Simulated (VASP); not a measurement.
# SbC30 (a cell with a defect) in VASP: notebook

Runs on SbC30 (a cell with a defect). Level: PBE. Tasks: electric field gradients.

Everything below comes from runs of VASP 6.6.1. Logs are shortened: lines on timing, memory, paths and dates and some standing lists are left out, and cuts for length are marked.

### Step 1. The cell of the first run

The cell holds a defect, 31 atoms: a = 6.186 Å, b = 6.186 Å, c = 6.186 Å, α = 109.47°, β = 109.47°, γ = 109.47°.

### Step 2. Electric field gradients, PBE, collinear spin

Contents of INCAR:

```
SYSTEM = SbC30
PREC = Accurate ; ENCUT = 520
EDIFF = 1E-8 ; ISMEAR = -1
SIGMA = 0.01 ; LREAL = .False.
LASPH = .True. ; NELM = 200
ALGO = Normal ; ISIF = 2
LWAVE = .False. ; LCHARG = .False.
ISPIN = 2 ; MAGMOM = 0.01 0.01 0 0 0.02 0 0 0.03 0 0 0.03 0.02 0.01 0.02 0.03 0.01 0.02 0.03 0.02 0 0.03 0.03 0 0 0.02 0 0.01 0.01 0 0 0.13
LORBIT = 11 ; NUPDOWN = 1.0
GGA = PE ; LEFG = .True.
NELECT = 127.0 ; NBANDS = 88
GGA_COMPAT = .False.
```

Contents of KPOINTS:

```
Automatic mesh
0
Gamma
  1 1 1
  0.25 0.25 0.25
```

Contents of POSCAR:

```
SbC30
1.0
   -3.5716218665      3.5716218665      3.5716218665
    3.5716218665     -3.5716218665      3.5716218665
    3.5716218665      3.5716218665     -3.5716218665
C Sb
30 1
Direct
    0.0043223262      0.0018480198      0.0043223262
    0.0043223262      0.2543223262      0.7518480198
   -0.0020448083      0.5003958485      0.5048893195
   -0.0020448083      0.7548893195      0.2503958485
    0.2563657933      0.0055385381      0.7555385381
    0.2503958485      0.2479551917      0.5048893195
    0.2503958485      0.7548893195     -0.0020448083
    0.5026131827      0.0307196428      0.5026131827
    0.5048893195      0.2479551917      0.2503958485
    0.5048893195      0.5003958485     -0.0020448083
    0.5026131827      0.7526131827      0.7807196428
    0.7555385381      0.0055385381      0.2563657933
    0.7518480198      0.2543223262      0.0043223262
    0.7555385381      0.5063657933      0.7555385381
    0.7807196428      0.7526131827      0.5026131827
    0.0062161399      0.0037418682      0.7537418682
    0.0025254333      0.2525254333      0.5016985815
   -0.0226560231      0.5054528578      0.2554528578
    0.0025254333      0.7516985815      0.0025254333
    0.2531754042      0.0101106721      0.5076682762
    0.2554528578      0.2273439769      0.2554528578
    0.2554528578      0.5054528578     -0.0226560231
    0.2531754042      0.7576682762      0.7601106721
    0.5076682762      0.0101106721      0.2531754042
    0.5016985815      0.2525254333      0.0025254333
    0.5076682762      0.5031754042      0.7601106721
    0.7537418682      0.0037418682      0.0062161399
    0.7537418682      0.2562161399      0.7537418682
    0.7601106721      0.5031754042      0.5076682762
    0.7601106721      0.7576682762      0.2531754042
    0.3790300088      0.6290300088      0.3790300088
```

Potentials or basis: VASP PAW PBE potentials, release 64 (C, Sb).

On the command line:

```console
> cat potpaw_PBE.64/C/POTCAR potpaw_PBE.64/Sb/POTCAR > POTCAR
> mpirun -np 1 vasp_std > vasp.out
```

OUTCAR:

```text
SYSTEM = SbC30
   PREC = Accurate
   ENCUT = 520
   EDIFF = 1E-8
   ISMEAR = -1
   LREAL = .False.
   LASPH = .True.
   NELM = 200
   ISIF = 2
   ISPIN = 2
   LORBIT = 11
   NUPDOWN = 1.0
   GGA = PE
   NELECT = 127.0

 ion  position               nearest neighbor table
   1  0.004  0.002  0.004-  21 1.51  19 1.54  16 1.56  27 1.56
   2  0.004  0.254  0.752-  22 1.51  17 1.54  16 1.56  28 1.56
   3  0.998  0.500  0.505-  29 1.48  18 1.52  17 1.54  23 1.58  31 2.68
   4  0.998  0.755  0.250-  30 1.48  18 1.52  19 1.54  20 1.58  31 2.68
   5  0.256  0.006  0.756-  25 1.52  23 1.54  20 1.54  16 1.54
   6  0.250  0.248  0.505-  20 1.48  21 1.52  17 1.54  26 1.58  31 2.68
   7  0.250  0.755  0.998-  23 1.48  22 1.52  19 1.54  24 1.58  31 2.68
   8  0.503  0.031  0.503-  28 1.51  24 1.52  20 1.52  31 2.10
   9  0.505  0.248  0.250-  24 1.48  21 1.52  25 1.54  29 1.58  31 2.68
  10  0.505  0.500  0.998-  26 1.48  22 1.52  25 1.54  30 1.58  31 2.68
  11  0.503  0.753  0.781-  27 1.51  26 1.52  23 1.52  31 2.10
  12  0.756  0.006  0.256-  17 1.52  24 1.54  30 1.54  27 1.54
  13  0.752  0.254  0.004-  18 1.51  25 1.54  27 1.56  28 1.56
  14  0.756  0.506  0.756-  19 1.52  26 1.54  29 1.54  28 1.54
  15  0.781  0.753  0.503-  16 1.51  29 1.52  30 1.52  31 2.10
  16  0.006  0.004  0.754-  15 1.51   5 1.54   1 1.56   2 1.56
  17  0.003  0.253  0.502-  12 1.52   6 1.54   3 1.54   2 1.54
  18  0.977  0.505  0.255-  13 1.51   4 1.52   3 1.52  31 2.10
  19  0.003  0.752  0.003-  14 1.52   7 1.54   4 1.54   1 1.54
  20  0.253  0.010  0.508-   6 1.48   8 1.52   5 1.54   4 1.58  31 2.68
  21  0.255  0.227  0.255-   1 1.51   6 1.52   9 1.52  31 2.10
  22  0.255  0.505  0.977-   2 1.51   7 1.52  10 1.52  31 2.10
  23  0.253  0.758  0.760-   7 1.48  11 1.52   5 1.54   3 1.58  31 2.68
  24  0.508  0.010  0.253-   9 1.48   8 1.52  12 1.54   7 1.58  31 2.68
  25  0.502  0.253  0.003-   5 1.52   9 1.54  10 1.54  13 1.54
  26  0.508  0.503  0.760-  10 1.48  11 1.52  14 1.54   6 1.58  31 2.68
  27  0.754  0.004  0.006-  11 1.51  12 1.54   1 1.56  13 1.56
  28  0.754  0.256  0.754-   8 1.51  14 1.54  13 1.56   2 1.56
  29  0.760  0.503  0.508-   3 1.48  15 1.52  14 1.54   9 1.58  31 2.68
  30  0.760  0.758  0.253-   4 1.48  15 1.52  12 1.54  10 1.58  31 2.68
  31  0.379  0.629  0.379-  18 2.10  21 2.10  22 2.10   8 2.10  11 2.10  15 2.10  10 2.68   4 2.68
                             6 2.68   7 2.68   3 2.68   9 2.68  20 2.68  23 2.68  24 2.68  26 2.68

  LATTYP: Found a body centered cubic cell.
 ALAT       =     7.1432437330

  Lattice vectors:

 A1 = (  -3.5716218665,   3.5716218665,   3.5716218665)
 A2 = (   3.5716218665,  -3.5716218665,   3.5716218665)
 A3 = (   3.5716218665,   3.5716218665,  -3.5716218665)

Analysis of symmetry for initial positions (statically):
=====================================================================
 Subroutine PRICEL returns:
 Original cell was already a primitive cell.

 Routine SETGRP: Setting up the symmetry group for a
 body centered cubic supercell.

 Subroutine GETGRP returns: Found 12 space group operations
 (whereof  2 operations were pure point group operations)
 out of a pool of 48 trial point group operations.

The static configuration has the point symmetry C_1h.
 The point group associated with its full space group is D_3d.

Analysis of symmetry for dynamics (positions and initial velocities):
=====================================================================
 Subroutine PRICEL returns:
 Original cell was already a primitive cell.

 Routine SETGRP: Setting up the symmetry group for a
 body centered cubic supercell.

 Subroutine GETGRP returns: Found 12 space group operations
 (whereof  2 operations were pure point group operations)
 out of a pool of 48 trial point group operations.

The dynamic configuration has the point symmetry C_1h.
 The point group associated with its full space group is D_3d.

Analysis of structural, dynamic, and magnetic symmetry:
=====================================================================
 Subroutine PRICEL returns:
 Original cell was already a primitive cell.

 Routine SETGRP: Setting up the symmetry group for a
 body centered cubic supercell.

 Subroutine GETGRP returns: Found 12 space group operations
 (whereof  2 operations were pure point group operations)
 out of a pool of 48 trial point group operations.

[... 182 lines left out ...]

 E-fermi :  11.8936     XC(G=0): -13.3760

 val. band max:       15.2736235199   @ k =   0.2500   0.2500   0.2500
 cond. band min:      15.5048051795   @ k =   0.2500   0.2500   0.2500
 fundamental gap:      0.2311816596
 Fermi energy:        15.5936576438

 spin component 1

 k-point     1 :       0.2500    0.2500    0.2500
  band No.  band energies     occupation
      1      -9.7469      1.00000
      2      -9.7469      1.00000
      3      -9.4960      1.00000
      4      -8.7083      1.00000
      5      -5.6336      1.00000
      6      -5.5086      1.00000
[... 67 lines left out ...]
     74      17.1685      0.00000
     75      17.1685      0.00000
 Fermi energy:        11.8935719509

 spin component 2

 k-point     1 :       0.2500    0.2500    0.2500
  band No.  band energies     occupation
      1      -9.7164      1.00000
      2      -9.7164      1.00000
      3      -9.4598      1.00000
      4      -8.6509      1.00000
      5      -5.6245      1.00000
      6      -5.4832      1.00000
[... 67 lines left out ...]
     74      17.2332      0.00000
     75      17.2332      0.00000
 [bands above 75 left out]

------------------------ aborting loop because EDIFF is reached ----------------------------------------

  FORCE on cell =-STRESS in cart. coord.  units (eV):
  Direction    XX          YY          ZZ          XY          YZ          ZX
  --------------------------------------------------------------------------------------
  -------------------------------------------------------------------------------------
  Total       66.4123767     66.4123767     66.4123767     -9.7078453     -9.7078453     -9.7078453
  in kB      583.8525675    583.8525675    583.8525675    -85.3447905    -85.3447905    -85.3447905
  external PRESSURE =     583.8525675 kB  Pullay stress =       0.0000000 kB

 VOLUME and BASIS-vectors are now :
 -----------------------------------------------------------------------------
  energy-cutoff  :      520.00
  volume of cell :      182.25
      direct lattice vectors                 reciprocal lattice vectors
    -3.571621867  3.571621867  3.571621867     0.000000000  0.139992423  0.139992423
     3.571621867 -3.571621867  3.571621867     0.139992423  0.000000000  0.139992423
     3.571621867  3.571621867 -3.571621867     0.139992423  0.139992423  0.000000000

 POSITION                                       TOTAL-FORCE (eV/Angst)
 -----------------------------------------------------------------------------------
      0.00660      0.02428      0.00660         0.005107     -0.019848      0.005107
      3.57822      1.79241     -1.76154         0.005107      0.005107     -0.019848
      0.02618      3.58037      3.54827        -0.013073      0.019748      0.023007
      0.02618      1.76246      5.36618        -0.013073      0.023007      0.019748
      1.80264      3.59436     -1.76307        -0.006485      0.000053      0.000053
      1.79456      1.81199     -0.02335         0.019748     -0.013073      0.023007
[... 23 lines left out ...]
      0.89552      0.91297      4.51669         0.013073     -0.019748     -0.023007
      2.24666      0.46085      2.24666        -0.000000     -0.000000     -0.000000
 -----------------------------------------------------------------------------------
    total drift:                               -0.061487     -0.061487     -0.061487

  FREE ENERGIE OF THE ION-ELECTRON SYSTEM (eV)
  ---------------------------------------------------
  free  energy   TOTEN  =      -237.9883944333 eV

  energy  without entropy=     -237.9883944333  energy(sigma->0) =     -237.98839443

 Electric field gradients (V/A^2)
---------------------------------------------------------------------
 ion       V_xx      V_yy      V_zz      V_xy      V_xz      V_yz
---------------------------------------------------------------------
   1       0.438    -0.877     0.438    -2.668    -2.697    -2.668
   2       0.438     0.438    -0.877    -2.697    -2.668    -2.668
   3       0.000     0.588    -0.588     1.860     7.385     0.128
   4       0.000    -0.588     0.588     7.385     1.860     0.128
   5       0.721    -0.360    -0.360     0.840     0.840    -2.133
   6       0.588     0.000    -0.588     1.860     0.128     7.385
[... 23 lines left out ...]
  30       0.000     0.587    -0.587     1.862     7.389     0.131
  31       0.000     0.000    -0.000    40.658    40.658    40.658
---------------------------------------------------------------------

 Electric field gradients after diagonalization (V/A^2)
 (convention: |V_zz| > |V_xx| > |V_yy|)
----------------------------------------------------------------------
 ion       V_xx      V_yy      V_zz     asymmetry (V_yy - V_xx)/ V_zz
----------------------------------------------------------------------
   1       3.136     2.268    -5.403       0.161
   2       3.136     2.268    -5.403       0.161
   3       7.401     0.456    -7.857       0.884
   4       7.401     0.456    -7.857       0.884
   5       1.772     1.113    -2.885       0.229
   6       7.401     0.456    -7.857       0.884
[... 23 lines left out ...]
  30       7.407     0.454    -7.860       0.885
  31     -40.658   -40.658    81.316       0.000
----------------------------------------------------------------------

           NMR quadrupolar parameters

 Cq : quadrupolar parameter    Cq=e*Q*V_zz/h
 eta: asymmetry parameters     (V_yy - V_xx)/ V_zz
 Q  : nuclear electric quadrupole moment in mb (millibarn)
----------------------------------------------------------------------
 ion       Cq(MHz)       eta       Q (mb)
----------------------------------------------------------------------
   1      -0.013       0.161       1.000
   2      -0.013       0.161       1.000
   3      -0.019       0.884       1.000
   4      -0.019       0.884       1.000
   5      -0.007       0.229       1.000
   6      -0.019       0.884       1.000
[... 23 lines left out ...]
  30      -0.019       0.885       1.000
  31       0.197       0.000       1.000
----------------------------------------------------------------------

 total charge

# of ion       s       p       d       tot
------------------------------------------
    1        0.828   1.769   0.000   2.597
    2        0.828   1.769   0.000   2.597
    3        0.836   1.801   0.000   2.637
    4        0.836   1.801   0.000   2.637
    5        0.833   1.803   0.000   2.636
    6        0.836   1.801   0.000   2.637
[... 23 lines left out ...]
   30        0.836   1.801   0.000   2.637
   31        1.213   1.402   0.313   2.928
--------------------------------------------------
tot         26.178  55.549   0.313  82.040

 magnetization (x)

# of ion       s       p       d       tot
------------------------------------------
    1        0.004   0.009   0.000   0.013
    2        0.004   0.009   0.000   0.013
    3        0.001   0.001   0.000   0.002
    4        0.001   0.001   0.000   0.002
    5        0.004   0.013   0.000   0.017
    6        0.001   0.001   0.000   0.002
[... 23 lines left out ...]
   30        0.001   0.001   0.000   0.002
   31        0.184   0.005   0.022   0.210
--------------------------------------------------
tot          0.272   0.343   0.022   0.636
```

It took 3.5 min on 1 thread of Intel Xeon 8259CL, shared host; peak memory 0.4 GiB.

Results:

| Item | Value |
| --- | --- |
| Free energy | -237.9884 eV |
| Largest force | 0.111 eV/Å |
| Net moment | 1.00 μB per cell |
| Site moments | C +0.01, +0.00, +0.02, +0.04 (each value once); Sb +0.21 μB |
| Largest electric field gradient by atom | C -5.4, -7.9, -2.9, -45.6 (each value once); Sb +81.3 V/Å² |
| Valence electrons inside the program's atomic spheres | C 2.60, 2.64, 2.68 (each value once); Sb 2.93 |

Forces in eV/Å, atoms in the order of the input:
```
C    0.005 -0.020  0.005
C    0.005  0.005 -0.020
C   -0.013  0.020  0.023
C   -0.013  0.023  0.020
C   -0.006  0.000  0.000
C    0.020 -0.013  0.023
C    0.020  0.023 -0.013
C    0.077 -0.022  0.077
C    0.023 -0.013  0.020
C    0.023  0.020 -0.013
C    0.077  0.077 -0.022
C    0.000  0.000 -0.006
C   -0.020  0.005  0.005
C    0.000 -0.006  0.000
C   -0.022  0.077  0.077
C    0.020 -0.005 -0.005
C    0.000  0.000  0.006
C    0.022 -0.077 -0.077
C    0.000  0.006  0.000
C   -0.023  0.013 -0.020
C   -0.077  0.022 -0.077
C   -0.077 -0.077  0.022
C   -0.023 -0.020  0.013
C   -0.020  0.013 -0.023
C    0.006  0.000  0.000
C   -0.020 -0.023  0.013
C   -0.005 -0.005  0.020
C   -0.005  0.020 -0.005
C    0.013 -0.023 -0.020
C    0.013 -0.020 -0.023
Sb   0.000  0.000  0.000
```

Electric field gradients, principal values (V/Å²):
```
 atom    least   middle  greatest (by size)
  1 C    2.268    3.136              -5.403
  2 C    2.268    3.136              -5.403
  3 C    0.456    7.401              -7.857
  4 C    0.456    7.401              -7.857
  5 C    1.113    1.772              -2.885
  6 C    0.456    7.401              -7.857
  7 C    0.456    7.401              -7.857
  8 C   21.742   23.862             -45.604
  9 C    0.456    7.401              -7.857
 10 C    0.456    7.401              -7.857
 11 C   21.742   23.862             -45.604
 12 C    1.113    1.772              -2.885
 13 C    2.268    3.136              -5.403
 14 C    1.113    1.772              -2.885
 15 C   21.742   23.862             -45.604
 16 C    2.265    3.133              -5.398
 17 C    1.115    1.770              -2.885
 18 C   21.748   23.858             -45.605
 19 C    1.115    1.770              -2.885
 20 C    0.454    7.407              -7.860
 21 C   21.748   23.858             -45.605
 22 C   21.748   23.858             -45.605
 23 C    0.454    7.407              -7.860
 24 C    0.454    7.407              -7.860
 25 C    1.115    1.770              -2.885
 26 C    0.454    7.407              -7.860
 27 C    2.265    3.133              -5.398
 28 C    2.265    3.133              -5.398
 29 C    0.454    7.407              -7.860
 30 C    0.454    7.407              -7.860
31 Sb  -40.658  -40.658              81.316
```

Caveat: the k points lie up to 1.24 Å⁻¹ apart, too coarse for converged energies, forces and pressures; the cell carries a net charge on a neutralising background, which shifts energy and pressure; the cell is charged against a uniform background, so pressure and absolute levels hang on convention; without QUAD_EFG the Cq values of the log hold for a quadrupole moment of 1 mb, not for the nuclei; spin-orbit coupling is left out, which moves the levels of the heavy elements; the total moment is fixed, so each spin has its own Fermi level and the state may be an excited one.

(Part 1 of 3 ends here.)
